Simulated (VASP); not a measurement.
The system is SnCl3.

```
CELL_PARAMETERS angstrom
4.65809 0.00000 0.00000
0.00000 4.65809 0.00000
0.00000 0.00000 4.65809
ATOMIC_POSITIONS crystal
Sn 0.00000 0.00000 0.00000
Cl 0.00000 0.50000 0.50000
Cl 0.50000 0.00000 0.50000
Cl 0.50000 0.50000 0.00000
```

- Program: VASP 6.6.1
- Task: relaxation of cell and atoms
- Functional: PBE
- Potentials or basis: VASP PAW PBE potentials, release 64 (Sn_d, Cl)
- Cutoff: 600 eV
- k mesh: 10 × 10 × 10
- Occupations: gaussian, width 0.1 eV
- Spin: no spin polarisation

At the start: pressure -2.3 GPa; volume 25.27 Å³/atom.

Problem. How do energy, volume and symmetry change on relaxing?

Solution. Over 3 steps the energy falls by 13.6 meV/atom and the volume is 23.54 Å³/atom (-6.8 %); space group Pm-3m (No. 221, to 0.1 Å) before and after.

The path:
```csv
step,energy change (eV),largest force (eV/Å),pressure (GPa),volume (Å³)
1,0.0000,0.0000,-2.33,101.07
2,-0.0508,0.0000,-0.66,95.78
3,-0.0543,0.0000,-0.03,94.15
```

Final structure:
```xyz
4
Lattice="4.5493 0.0000 0.0000 0.0000 4.5493 0.0000 0.0000 0.0000 4.5493" Properties=species:S:1:pos:R:3 pbc="T T T"
Sn    0.0000    0.0000    0.0000
Cl    0.0000    2.2746    2.2746
Cl    2.2746    0.0000    2.2746
Cl    2.2746    2.2746    0.0000
```

Caveat: an odd number of electrons without spin polarisation forces a metal; a magnetic or distorted state may lie lower.

Run time: the PBE cell relaxation behind this (4 atoms in its input) took 4.4 min of wall time on one MPI rank of AMD EPYC 7R43 (Zen 3). Launch command: `mpirun -np 1 vasp_std > vasp.out`. The host was shared with other jobs.
